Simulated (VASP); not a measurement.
# DyMgF (P4/nmm) in VASP: notebook

Runs on DyMgF. Level: PBE. Tasks: single point.

All numbers are computed with VASP 6.6.1; they aren't measurements. Logs are shortened: lines on timing, memory, paths and dates and some standing lists are left out, and cuts for length are marked.

### 1 The cell of the first run

Symmetry: P4/nmm, No. 129, tetragonal system. Conventional cell: a = 3.491 Å, b = 3.491 Å, c = 10.344 Å, α = 90.00°, β = 90.00°, γ = 90.00°. Dy (site symmetry 4mm) has 8 Dy at 3.49 to 3.53 Å and 4 Mg at 3.67 Å and 4 F at 4.28 Å within 4.6 Å. Mg (site symmetry 4mm) has 4 F at 2.12 Å within 2.8 Å. F (site symmetry -4m2) has 4 Mg at 2.12 Å and 4 F at 2.47 Å within 2.8 Å.

### 2 Single point, PBE

Input file INCAR:

```
PREC     = Accurate       # precision mode
ENCUT    = 600            # plane-wave cutoff, eV
EDIFF    = 1E-6           # SCF threshold, eV
ISMEAR   = 0              # smearing method
SIGMA    = 0.2            # smearing width, eV
LREAL    = F              # projectors in reciprocal space
LASPH    = T              # aspherical terms in the spheres
NELM     = 200            # most SCF steps
ALGO     = Normal         # electronic algorithm
ISIF     = 2              # what is computed and relaxed
LWAVE    = F              # write WAVECAR
LCHARG   = T              # write CHGCAR
GGA      = PE             # functional
LELF     = T              # ELF
LVHAR    = T            
NBANDS   = 48             # bands
GGA_COMPAT= F            
LMAXMIX  = 6              # l up to which the mixer works
```

Input file KPOINTS:

```
regular mesh
0
Gamma
  6 6 1
```

Input file POSCAR:

```
DyMgF
1.0
    3.4910338943      0.0000000000      0.0000000000
    0.0000000000      3.4910338943      0.0000000000
    0.0000000000      0.0000000000     20.6878513732
Dy Mg F
4 4 4
Direct
    0.0000000000      0.5000000000      0.1889054395
    0.0000000000      0.5000000000      0.6889054395
    0.5000000000      0.0000000000      0.3110945605
    0.5000000000      0.0000000000      0.8110945605
    1.0000000000      0.5000000000      0.4420895703
    1.0000000000      0.5000000000      0.9420895703
    0.5000000000      0.0000000000      0.0579104297
    0.5000000000      0.0000000000      0.5579104297
    0.0000000000      0.0000000000      0.0000000000
    0.0000000000      0.0000000000      0.5000000000
    0.5000000000      0.5000000000      0.0000000000
    0.5000000000      0.5000000000      0.5000000000
```

Potentials or basis: VASP PAW PBE potentials, release 64 (Dy_3, Mg, F), 4f in core.

On the command line:

```sh
$ cat potpaw_PBE.64/Dy_3/POTCAR potpaw_PBE.64/Mg/POTCAR potpaw_PBE.64/F/POTCAR > POTCAR
$ mpirun -np 1 vasp_std > vasp.out
```

OUTCAR:

```text
PREC = Accurate
   ENCUT = 600
   EDIFF = 1E-6
   ISMEAR = 0
   LREAL = F
   LASPH = T
   NELM = 200
   ISIF = 2
   GGA = PE

 ion  position               nearest neighbor table
   1  0.000  0.500  0.189-   3 3.53   3 3.53   3 3.53   3 3.53   7 3.67   7 3.67   7 3.67   7 3.67

   2  0.000  0.500  0.689-   4 3.53   4 3.53   4 3.53   4 3.53   8 3.67   8 3.67   8 3.67   8 3.67

   3  0.500  0.000  0.311-   1 3.53   1 3.53   1 3.53   1 3.53   5 3.67   5 3.67   5 3.67   5 3.67
[... 22 lines left out ...]
 A1 = (   3.4910338943,   0.0000000000,   0.0000000000)
 A2 = (   0.0000000000,   3.4910338943,   0.0000000000)
 A3 = (   0.0000000000,   0.0000000000,  20.6878513732)

Analysis of symmetry for initial positions (statically):
=====================================================================
 Subroutine PRICEL returns following result:

  LATTYP: Found a simple tetragonal cell.
 ALAT       =     3.4910338943
 C/A-ratio  =     2.9629977823

  Lattice vectors:

 A1 = (   3.4910338943,   0.0000000000,   0.0000000000)
 A2 = (   0.0000000000,   3.4910338943,   0.0000000000)
 A3 = (   0.0000000000,   0.0000000000,  10.3439256866)

   2 primitive cells build up your supercell.

 Routine SETGRP: Setting up the symmetry group for a
 simple tetragonal supercell.

 Subroutine GETGRP returns: Found 16 space group operations
 (whereof  8 operations were pure point group operations)
 out of a pool of 16 trial point group operations.

The static configuration has the point symmetry D_2d.
 The point group associated with its full space group is D_4h.

Analysis of symmetry for dynamics (positions and initial velocities):
=====================================================================
 Subroutine PRICEL returns following result:

  LATTYP: Found a simple tetragonal cell.
 ALAT       =     3.4910338943
 C/A-ratio  =     2.9629977823

  Lattice vectors:

 A1 = (   3.4910338943,   0.0000000000,   0.0000000000)
 A2 = (   0.0000000000,   3.4910338943,   0.0000000000)
 A3 = (   0.0000000000,   0.0000000000,  10.3439256866)

   2 primitive cells build up your supercell.

 Routine SETGRP: Setting up the symmetry group for a
 simple tetragonal supercell.

 Subroutine GETGRP returns: Found 16 space group operations
 (whereof  8 operations were pure point group operations)
 out of a pool of 16 trial point group operations.

The dynamic configuration has the point symmetry D_2d.
 The point group associated with its full space group is D_4h.

 Subroutine INISYM returns: Found 16 space group operations
 (whereof  8 operations are pure point group operations),
 and found     2 'primitive' translations

----------------------------------------------------------------------------------------

                                     Primitive cell

  volume of cell :     126.0647

  direct lattice vectors                    reciprocal lattice vectors
     3.491033894  0.000000000  0.000000000     0.286448093  0.000000000  0.000000000
     0.000000000  3.491033894  0.000000000     0.000000000  0.286448093  0.000000000
     0.000000000  0.000000000 10.343925687     0.000000000  0.000000000  0.096675095

  length of vectors
     3.491033894  3.491033894 10.343925687     0.286448093  0.286448093  0.096675095

  position of ions in fractional coordinates (direct lattice)
     0.000000000  0.500000000  0.377810879
     0.500000000  0.000000000  0.622189121
     0.000000000  0.500000000  0.884179141
     0.500000000  0.000000000  0.115820859
     0.000000000  0.000000000  0.000000000
     0.500000000  0.500000000  0.000000000

  ion indices of the primitive-cell ions
   primitive index   ion index
                 1           1
                 2           3
                 3           6
                 4           7
                 5           9
                 6          11

----------------------------------------------------------------------------------------

 KPOINTS: regular mesh

Automatic generation of k-mesh.
 Grid dimensions read from file:
 generate k-points for:    6    6    1

 Generating k-lattice:

  Cartesian coordinates                     Fractional coordinates (reciprocal lattice)
     0.047741349  0.000000000  0.000000000     0.166666667  0.000000000  0.000000000
     0.000000000  0.047741349  0.000000000     0.000000000  0.166666667  0.000000000
     0.000000000  0.000000000  0.048337548     0.000000000  0.000000000  1.000000000

  Length of vectors
     0.047741349  0.047741349  0.048337548

  Shift w.r.t. Gamma in fractional coordinates (k-lattice)
     0.000000000  0.000000000  0.000000000

 Subroutine IBZKPT returns following result:
 ===========================================

 Found     10 irreducible k-points:

 Following reciprocal coordinates:
            Coordinates               Weight
  0.000000  0.000000  0.000000      1.000000
  0.166667  0.000000  0.000000      4.000000
  0.333333  0.000000  0.000000      4.000000
  0.500000  0.000000  0.000000      2.000000
  0.166667  0.166667  0.000000      4.000000
  0.333333  0.166667  0.000000      8.000000
  0.500000  0.166667  0.000000      4.000000
  0.333333  0.333333  0.000000      4.000000
  0.500000  0.333333  0.000000      4.000000
  0.500000  0.500000  0.000000      1.000000
   k-points           NKPTS =     10   k-points in BZ     NKDIM =     10   number of bands    NBANDS=     48
   number of dos      NEDOS =    301   number of ions     NIONS =     12
   total plane-waves  NPLWV = 131712
   dimension x,y,z NGX =    28 NGY =   28 NGZ =  168
   dimension x,y,z NGXF=    56 NGYF=   56 NGZF=  336
   ions per type =               4   4   4
   NGX,Y,Z   is equivalent  to a cutoff of  13.33, 13.33, 13.50 a.u.
   NGXF,Y,Z  is equivalent  to a cutoff of  26.67, 26.67, 27.00 a.u.
 SYSTEM =  unknown system
   PREC   = accura    normal or accurate (medium, high low for compatibility)
   ISTART =      0    job   : 0-new  1-cont  2-samecut
   ICHARG =      2    charge: 1-file 2-atom 10-const
   ISPIN  =      1    spin polarized calculation?
   LNONCOLLINEAR =      F non collinear calculations
   LSORBIT =      F    spin-orbit coupling
   LASPH  =      T    aspherical Exc in radial PAW
   ENCUT  =  600.0 eV  44.10 Ry    6.64 a.u.   6.97  6.97 41.32*2*pi/ulx,y,z
   NELM   =    200;   NELMIN=  2; NELMDL= -5     # of ELM steps
   EDIFF  = 0.1E-05   stopping-criterion for ELM
   LREAL  =      F    real-space projection
   EDIFFG = 0.1E-04   stopping-criterion for IOM
   NSW    =      0    number of steps for IOM
   IBRION =     -1    ionic relax: 0-MD 1-quasi-New 2-CG
   NFREE  =      0    steps in history (QN), initial steepest desc. (CG)
   ISIF   =      2    stress and relaxation
   ISYM   =      2    0-nonsym 1-usesym 2-fastsym
   POTIM  = 0.5000    time-step for ionic-motion
   TEBEG  =    0.0;   TEEND  =   0.0 temperature during run
   PSTRESS=    0.0 pullay stress
   NELECT =      72.0000    total number of electrons
   NUPDOWN=      -1.0000    fix difference up-down
   EMIN   =  10.00;   EMAX   =-10.00  energy-range for DOS
   EFERMI =   0.00;   METHOD = LEGACY
   ISMEAR =     0;   SIGMA  =   0.20  broadening in eV -4-tet -1-fermi 0-gaus
   EFERMI_NEDOS =   21; number of points for ismear=-14 and -15
   IALGO  =     38    algorithm
   IMIX   =      4    mixing-type and parameters
     AMIX     =   0.40;   BMIX     =  1.00
     AMIX_MAG =   1.60;   BMIX_MAG =  1.00
  volume/ion in A,a.u.               =      21.01       141.79
  Fermi-wavevector in a.u.,A,eV,Ry     =   1.078064  2.037245 15.812986  1.162222
  Thomas-Fermi vector in A             =   2.213992
   LORBIT       =      0    0 simple, 1 ext, 2 COOP (PROOUT), +10 PAW based schemes
   GGA     = PE    functional components
   LHFCALC =     F    Hartree Fock is set to
   AEXX    =    0.0000 exact exchange contribution
   IVDW    =     0    specifies the selected vdW correction
   LEPSILON=     F    determine dielectric tensor
   LRPA    =     F    only Hartree local field effects (RPA)
 non-spin polarized calculation
 Gauss-broadening in eV      SIGMA  =   0.20
  energy-cutoff  :      600.00
  volume of cell :      252.13
 maximum number of plane-waves:      8448
 NGX is ok and might be reduce to    28
   NGX = 13   NGY = 13   NGZ = 83

 number of electron      72.0000003 magnetization

 Free energy of the ion-electron system (eV)
  ---------------------------------------------------
  ext. energy  EPLUGINS =         0.00000000
  ---------------------------------------------------
  free energy    TOTEN  =       -50.77415774 eV

  energy without entropy =      -50.63444544  energy(sigma->0) =      -50.70430159

 E-fermi :   3.1251     XC(G=0):  -9.3290

 val. band max:        3.1162775972   @ k =   0.3333   0.0000   0.0000
 cond. band min:       3.1749788940   @ k =   0.3333   0.1667   0.0000
 fundamental gap:      0.0587012969
 Fermi energy:         3.1251286219

 k-point     1 :       0.0000    0.0000    0.0000
  band No.  band energies     occupation
      1     -23.2272      2.00000
      2     -23.2272      2.00000
      3     -21.9707      2.00000
      4     -21.9707      2.00000
      5     -20.3803      2.00000
      6     -20.3801      2.00000
[... 499 lines left out ...]
     47       5.8604      0.00000
     48       5.8604      0.00000

------------------------ aborting loop because EDIFF is reached ----------------------------------------

  FORCE on cell =-STRESS in cart. coord.  units (eV):
  Direction    XX          YY          ZZ          XY          YZ          ZX
  --------------------------------------------------------------------------------------
  -------------------------------------------------------------------------------------
  Total       -0.3858807     -0.3858807     -0.0903145      0.0000000     -0.0000000      0.0000000
  in kB       -2.4521112     -2.4521112     -0.5739109      0.0000000     -0.0000000      0.0000000
  external PRESSURE =      -1.8260444 kB  Pullay stress =       0.0000000 kB

 VOLUME and BASIS-vectors are now :
 -----------------------------------------------------------------------------
  energy-cutoff  :      600.00
  volume of cell :      252.13
      direct lattice vectors                 reciprocal lattice vectors
     3.491033894  0.000000000  0.000000000     0.286448093  0.000000000  0.000000000
     0.000000000  3.491033894  0.000000000     0.000000000  0.286448093  0.000000000
     0.000000000  0.000000000 20.687851373     0.000000000  0.000000000  0.048337548

 POSITION                                       TOTAL-FORCE (eV/Angst)
 -----------------------------------------------------------------------------------
      0.00000      1.74552      3.90805        -0.000000      0.000000      0.005924
      0.00000      1.74552     14.25197        -0.000000     -0.000000      0.005924
      1.74552      0.00000      6.43588         0.000000      0.000000     -0.005924
      1.74552      0.00000     16.77980         0.000000     -0.000000     -0.005924
      0.00000      1.74552      9.14588         0.000000     -0.000000      0.044289
      0.00000      1.74552     19.48981        -0.000000      0.000000      0.044289
      1.74552      0.00000      1.19804        -0.000000     -0.000000     -0.044289
      1.74552      0.00000     11.54197        -0.000000      0.000000     -0.044289
      0.00000      0.00000      0.00000         0.000000      0.000000      0.000000
      0.00000      0.00000     10.34393        -0.000000     -0.000000      0.000000
      1.74552      1.74552      0.00000        -0.000000     -0.000000      0.000000
      1.74552      1.74552     10.34393         0.000000      0.000000      0.000000
 -----------------------------------------------------------------------------------
    total drift:                                0.000000      0.000000      0.000000

  FREE ENERGIE OF THE ION-ELECTRON SYSTEM (eV)
  ---------------------------------------------------
  free  energy   TOTEN  =       -50.7741577370 eV

  energy  without entropy=      -50.6344454398  energy(sigma->0) =      -50.70430159
```

Run time: 87 s. Hardware: 1 thread of Intel Xeon 6975P-C (Granite Rapids), shared host; peak memory 0.42 GiB.

What came out:

```
Free energy            : -50.7742 eV
Pressure               : -0.2 GPa
Largest force          : 0.044 eV/Å
Band gap on the k mesh : zero (bands 36 and 37 overlap by 0.52 eV)
```

Forces on the atoms (eV/Å):
```
Dy   0.000  0.000  0.006
Dy   0.000  0.000  0.006
Dy   0.000  0.000 -0.006
Dy   0.000  0.000 -0.006
Mg   0.000  0.000  0.044
Mg   0.000  0.000  0.044
Mg   0.000  0.000 -0.044
Mg   0.000  0.000 -0.044
F    0.000  0.000  0.000
F    0.000  0.000  0.000
F    0.000  0.000  0.000
F    0.000  0.000  0.000
```

Stress tensor (GPa, compression positive):
```
-0.25  0.00  0.00
 0.00 -0.25  0.00
 0.00  0.00 -0.06
```

Caveat: spin-orbit coupling is left out, which moves the levels of the heavy elements; the 4f electrons are frozen in the core, so they carry no moment and show no levels; the run has no spin polarisation. With open d or f shells a metallic result of PBE can be an artefact of self-interaction; +U or a hybrid may open a gap.

(Continued in part 2 of 2.)

The gap in the log of VASP goes by the Fermi energy; the results here count the filled bands.